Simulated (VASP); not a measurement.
# SbP (C2/m) in VASP: single point with PBE

Aim: the single point of SbP with PBE.

Program: VASP 6.6.1. These are calculated values, not measurements. Logs are shortened: lines on timing, memory, paths and dates and some standing lists are left out, and cuts for length are marked.

## (1) The cell of the first run

The structure is monoclinic, space group C2/m (No. 12). The conventional cell has a = 3.651 Å, b = 5.260 Å, c = 4.427 Å, α = 90.00°, β = 90.34°, γ = 90.00°. Sb (site symmetry 2/m) has 8 P at 2.86 to 3.44 Å and 6 Sb at 3.20 to 3.65 Å within 3.8 Å. P (site symmetry 2/m) has 8 Sb at 2.86 to 3.44 Å and 6 P at 3.20 to 3.65 Å within 3.8 Å.

The cell was generated, and may not be a known phase.

## (2) Single point, PBE

Input file INCAR:

```
PREC = Accurate ; ENCUT = 500
EDIFF = 1E-6 ; ISMEAR = 0
SIGMA = 0.2 ; LREAL = F
LASPH = T ; NELM = 120
ALGO = Normal ; ISIF = 2
LWAVE = F ; LCHARG = F
GGA = PE ; NBANDS = 12
GGA_COMPAT = F
```

Input file KPOINTS:

```
regular mesh
0
Gamma
  6 6 4
```

Input file POSCAR:

```
SbP
1.0
    1.8249223113     -2.6298013417      0.0452992805
    1.8249223113      2.6298013417      0.0452992805
   -0.1361151667      0.0000000000      4.4248274302
Sb P
1 1
Direct
    0.0000000000      0.0000000000      0.0000000000
    0.5000000000      0.5000000000      0.5000000000
```

Potentials or basis: VASP PAW PBE potentials, release 64 (Sb, P).

Run with:

```
cat potpaw_PBE.64/Sb/POTCAR potpaw_PBE.64/P/POTCAR > POTCAR
mpirun -np 1 vasp_std > vasp.out
```

OUTCAR:

```text
PREC = Accurate
   ENCUT = 500
   EDIFF = 1E-6
   ISMEAR = 0
   LREAL = F
   LASPH = T
   NELM = 120
   ISIF = 2
   GGA = PE

 ion  position               nearest neighbor table
   1  0.000  0.000  0.000-   2 2.86   2 2.86   2 2.88   2 2.88
   2  0.500  0.500  0.500-   1 2.86   1 2.86   1 2.88   1 2.88

  LATTYP: Found a base centered monoclinic cell.
 ALAT       =     3.6509688945
 B/A-ratio  =     1.4406046273
 C/A-ratio  =     1.2125330643
 COS(beta)  =    -0.0059344730

  Lattice vectors:

 A1 = (   1.8249223113,  -2.6298013417,   0.0452992805)
 A2 = (   1.8249223113,   2.6298013417,   0.0452992805)
 A3 = (  -0.1361151667,   0.0000000000,   4.4248274302)

Analysis of symmetry for initial positions (statically):
=====================================================================
 Subroutine PRICEL returns:
 Original cell was already a primitive cell.

 Routine SETGRP: Setting up the symmetry group for a
 base centered monoclinic supercell.

 Subroutine GETGRP returns: Found  4 space group operations
 (whereof  4 operations were pure point group operations)
 out of a pool of  4 trial point group operations.

The static configuration has the point symmetry C_2h.

Analysis of symmetry for dynamics (positions and initial velocities):
=====================================================================
 Subroutine PRICEL returns:
 Original cell was already a primitive cell.

 Routine SETGRP: Setting up the symmetry group for a
 base centered monoclinic supercell.

 Subroutine GETGRP returns: Found  4 space group operations
 (whereof  4 operations were pure point group operations)
 out of a pool of  4 trial point group operations.

The dynamic configuration has the point symmetry C_2h.

 Subroutine INISYM returns: Found  4 space group operations
 (whereof  4 operations are pure point group operations),
 and found     1 'primitive' translations

----------------------------------------------------------------------------------------

                                     Primitive cell

  volume of cell :      42.5035

  direct lattice vectors                    reciprocal lattice vectors
     1.824922311 -2.629801342  0.045299280     0.273775216 -0.190128430  0.008421788
     1.824922311  2.629801342  0.045299280     0.273775216  0.190128430  0.008421788
    -0.136115167  0.000000000  4.424827430    -0.005605561  0.000000000  0.225825078

  length of vectors
     3.201288579  3.201288579  4.426920501     0.333425576  0.333425576  0.225894639

  position of ions in fractional coordinates (direct lattice)
     0.000000000  0.000000000  0.000000000
     0.500000000  0.500000000  0.500000000

  ion indices of the primitive-cell ions
   primitive index   ion index
                 1           1
                 2           2

----------------------------------------------------------------------------------------

 KPOINTS: regular mesh

Automatic generation of k-mesh.
 Grid dimensions read from file:
 generate k-points for:    6    6    4

 Generating k-lattice:

  Cartesian coordinates                     Fractional coordinates (reciprocal lattice)
     0.045629203 -0.031688072  0.001403631     0.166666667  0.000000000  0.000000000
     0.045629203  0.031688072  0.001403631     0.000000000  0.166666667  0.000000000
    -0.001401390  0.000000000  0.056456269    -0.000000000 -0.000000000  0.250000000

  Length of vectors
     0.055570929  0.055570929  0.056473660

  Shift w.r.t. Gamma in fractional coordinates (k-lattice)
     0.000000000  0.000000000  0.000000000

 Subroutine IBZKPT returns following result:
 ===========================================

 Found     47 irreducible k-points:

 Following reciprocal coordinates:
            Coordinates               Weight
  0.000000  0.000000  0.000000      1.000000
  0.166667  0.000000  0.000000      4.000000
  0.333333  0.000000  0.000000      4.000000
  0.500000  0.000000  0.000000      2.000000
  0.166667  0.166667  0.000000      2.000000
  0.333333  0.166667  0.000000      4.000000
[... 16 lines left out ...]
 -0.333333  0.166667  0.250000      4.000000
 -0.166667  0.166667  0.250000      4.000000
 [... further k-points ...]
   k-points           NKPTS =     47   k-points in BZ     NKDIM =     47   number of bands    NBANDS=     12
   number of dos      NEDOS =    301   number of ions     NIONS =      2
   total plane-waves  NPLWV =  18432
   dimension x,y,z NGX =    24 NGY =   24 NGZ =   32
   dimension x,y,z NGXF=    48 NGYF=   48 NGZF=   64
   ions per type =               1   1
   NGX,Y,Z   is equivalent  to a cutoff of  12.46, 12.46, 12.02 a.u.
   NGXF,Y,Z  is equivalent  to a cutoff of  24.93, 24.93, 24.03 a.u.
 SYSTEM =  unknown system
   PREC   = accura    normal or accurate (medium, high low for compatibility)
   ISTART =      0    job   : 0-new  1-cont  2-samecut
   ICHARG =      2    charge: 1-file 2-atom 10-const
   ISPIN  =      1    spin polarized calculation?
   LNONCOLLINEAR =      F non collinear calculations
   LSORBIT =      F    spin-orbit coupling
   LASPH  =      T    aspherical Exc in radial PAW
   ENCUT  =  500.0 eV  36.75 Ry    6.06 a.u.   5.84  5.84  8.07*2*pi/ulx,y,z
   NELM   =    120;   NELMIN=  2; NELMDL= -5     # of ELM steps
   EDIFF  = 0.1E-05   stopping-criterion for ELM
   LREAL  =      F    real-space projection
   EDIFFG = 0.1E-04   stopping-criterion for IOM
   NSW    =      0    number of steps for IOM
   IBRION =     -1    ionic relax: 0-MD 1-quasi-New 2-CG
   NFREE  =      0    steps in history (QN), initial steepest desc. (CG)
   ISIF   =      2    stress and relaxation
   ISYM   =      2    0-nonsym 1-usesym 2-fastsym
   POTIM  = 0.5000    time-step for ionic-motion
   TEBEG  =    0.0;   TEEND  =   0.0 temperature during run
   PSTRESS=    0.0 pullay stress
   NELECT =      10.0000    total number of electrons
   NUPDOWN=      -1.0000    fix difference up-down
   EMIN   =  10.00;   EMAX   =-10.00  energy-range for DOS
   EFERMI =   0.00;   METHOD = LEGACY
   ISMEAR =     0;   SIGMA  =   0.20  broadening in eV -4-tet -1-fermi 0-gaus
   EFERMI_NEDOS =   21; number of points for ismear=-14 and -15
   IALGO  =     38    algorithm
   IMIX   =      4    mixing-type and parameters
     AMIX     =   0.40;   BMIX     =  1.00
     AMIX_MAG =   1.60;   BMIX_MAG =  1.00
  volume/ion in A,a.u.               =      21.25       143.41
  Fermi-wavevector in a.u.,A,eV,Ry     =   1.010648  1.909847 13.897109  1.021409
  Thomas-Fermi vector in A             =   2.143650
   LORBIT       =      0    0 simple, 1 ext, 2 COOP (PROOUT), +10 PAW based schemes
   GGA     = PE    functional components
   LHFCALC =     F    Hartree Fock is set to
   AEXX    =    0.0000 exact exchange contribution
   IVDW    =     0    specifies the selected vdW correction
   LEPSILON=     F    determine dielectric tensor
   LRPA    =     F    only Hartree local field effects (RPA)
 non-spin polarized calculation
 Gauss-broadening in eV      SIGMA  =   0.20
  energy-cutoff  :      500.00
  volume of cell :       42.50
 maximum number of plane-waves:      1096
   NGX = 11   NGY = 11   NGZ = 17

 number of electron      10.0000000 magnetization

 Free energy of the ion-electron system (eV)
  ---------------------------------------------------
  ext. energy  EPLUGINS =         0.00000000
  ---------------------------------------------------
  free energy    TOTEN  =        -8.37351192 eV

  energy without entropy =       -8.34943776  energy(sigma->0) =       -8.36147484

 E-fermi :   8.4811     XC(G=0): -10.5781

 val. band max:        8.4671964881   @ k =   0.5000   0.1667   0.0000
 cond. band min:       8.5283002816   @ k =  -0.3333   0.1667   0.5000
 fundamental gap:      0.0611037936
 Fermi energy:         8.4811257626

 k-point     1 :       0.0000    0.0000    0.0000
  band No.  band energies     occupation
      1      -5.4442      2.00000
      2       0.9803      2.00000
      3       2.9609      2.00000
      4       8.3062      1.78391
      5      10.5551      0.00000
      6      13.6234      0.00000
      7      13.6465      0.00000
      8      14.6217      0.00000
      9      14.8529      0.00000
     10      14.8547      0.00000
     11      18.4288      0.00000
     12      18.4937      0.00000

 k-point     2 :       0.1667    0.0000    0.0000
  band No.  band energies     occupation
      1      -5.0037      2.00000
      2       1.1010      2.00000
      3       3.4187      2.00000
      4       6.6516      2.00000
      5       9.6903      0.00000
      6      11.5684      0.00000
      7      12.9304      0.00000
      8      13.2547      0.00000
      9      15.2419      0.00000
     10      17.7207      0.00000
     11      18.1185      0.00000
     12      19.3778      0.00000

 k-point     3 :       0.3333    0.0000    0.0000
  band No.  band energies     occupation
      1      -3.7095      2.00000
      2       0.5479      2.00000
      3       4.7592      2.00000
      4       4.9372      2.00000
      5       8.6019      0.39326
      6       9.3927      0.00000
      7       9.8572      0.00000
      8      11.5484      0.00000
      9      17.3069      0.00000
     10      17.5409      0.00000
     11      18.4263      0.00000
     12      19.4561      0.00000

 k-point     4 :       0.5000    0.0000    0.0000
  band No.  band energies     occupation
      1      -1.9902      2.00000
      2      -1.2763      2.00000
      3       5.6136      2.00000
      4       6.5103      2.00000
      5       6.6062      2.00000
      6       7.4262      2.00000
      7       9.3971      0.00000
      8      10.7394      0.00000
      9      17.5862      0.00000
     10      17.6434      0.00000
     11      18.2192      0.00000
     12      19.3108      0.00000

 k-point     5 :       0.1667    0.1667    0.0000
  band No.  band energies     occupation
      1      -4.2469      2.00000
      2       0.9249      2.00000
      3       4.2433      2.00000
      4       5.9364      2.00000
      5       6.9972      2.00000
      6      10.9034      0.00000
      7      11.2318      0.00000
      8      11.4416      0.00000
      9      16.5533      0.00000
     10      18.3285      0.00000
     11      18.7868      0.00000
     12      19.7758      0.00000
[... 228 lines left out ...]
      1      -2.2495      2.00000
      2      -0.2011      2.00000
      3       3.3141      2.00000
      4       5.4477      2.00000
      5       6.2442      2.00000
      6       9.1666      0.00000
      7      10.0494      0.00000
      8      12.4037      0.00000
      9      16.1531      0.00000
     10      18.6886      0.00000
     11      19.7237      0.00000
     12      20.7152      0.00000

 k-point    22 :       0.5000    0.1667    0.2500
  band No.  band energies     occupation
      1      -1.8796      2.00000
      2      -0.1148      2.00000
      3       3.2818      2.00000
      4       4.7192      2.00000
      5       6.8345      2.00000
      6       8.8663      0.00645
      7      10.6454      0.00000
      8      12.1712      0.00000
      9      15.5399      0.00000
     10      17.6480      0.00000
     11      18.6353      0.00000
     12      19.2937      0.00000

 k-point    23 :      -0.3333    0.1667    0.2500
  band No.  band energies     occupation
      1      -3.4747      2.00000
      2      -0.0632      2.00000
      3       4.4758      2.00000
      4       7.0976      2.00000
      5       7.8336      2.00000
      6       8.8359      0.01211
      7      10.3245      0.00000
      8      13.6832      0.00000
      9      14.5535      0.00000
     10      16.7007      0.00000
     11      17.5637      0.00000
     12      19.1848      0.00000

 k-point    24 :      -0.1667    0.1667    0.2500
  band No.  band energies     occupation
      1      -4.4256      2.00000
      2      -0.8295      2.00000
      3       6.1829      2.00000
      4       7.7688      2.00000
      5       8.9428      0.00110
      6      10.7727      0.00000
      7      11.6751      0.00000
      8      12.6029      0.00000
      9      14.9429      0.00000
     10      17.1700      0.00000
     11      17.9873      0.00000
     12      18.2616      0.00000

 [... further k-points ...]

------------------------ aborting loop because EDIFF is reached ----------------------------------------

  FORCE on cell =-STRESS in cart. coord.  units (eV):
  Direction    XX          YY          ZZ          XY          YZ          ZX
  --------------------------------------------------------------------------------------
  -------------------------------------------------------------------------------------
  Total        0.0022590      0.0183395     -0.0682381      0.0000000      0.0000000      0.0127653
  in kB        0.0851526      0.6913104     -2.5722434      0.0000000      0.0000000      0.4811895
  external PRESSURE =      -0.5985935 kB  Pullay stress =       0.0000000 kB

 VOLUME and BASIS-vectors are now :
 -----------------------------------------------------------------------------
  energy-cutoff  :      500.00
  volume of cell :       42.50
      direct lattice vectors                 reciprocal lattice vectors
     1.824922311 -2.629801342  0.045299280     0.273775216 -0.190128430  0.008421788
     1.824922311  2.629801342  0.045299280     0.273775216  0.190128430  0.008421788
    -0.136115167  0.000000000  4.424827430    -0.005605561  0.000000000  0.225825078

 POSITION                                       TOTAL-FORCE (eV/Angst)
 -----------------------------------------------------------------------------------
      0.00000      0.00000      0.00000        -0.000000      0.000000      0.000000
      1.75686      0.00000      2.25771         0.000000      0.000000      0.000000
 -----------------------------------------------------------------------------------
    total drift:                                0.000000     -0.000000     -0.000000

  FREE ENERGIE OF THE ION-ELECTRON SYSTEM (eV)
  ---------------------------------------------------
  free  energy   TOTEN  =        -8.3735119200 eV

  energy  without entropy=       -8.3494377598  energy(sigma->0) =       -8.36147484
```

Run time: 8.8 s. Hardware: 1 thread of Intel Xeon 8481C, shared host; peak memory 0.16 GiB.

What came out:

| Item | Value |
| --- | --- |
| Free energy | -8.3735 eV |
| Pressure | -0.1 GPa |
| Band gap on the k mesh | zero (bands 5 and 6 overlap by 5.37 eV) |

Stress tensor (GPa, compression positive):
```
 0.01  0.00  0.05
 0.00  0.07  0.00
 0.05  0.00 -0.26
```

Caveat: spin-orbit coupling is left out, which moves the levels of the heavy elements.

The gap in the log of VASP goes by the Fermi energy; the results here count the filled bands.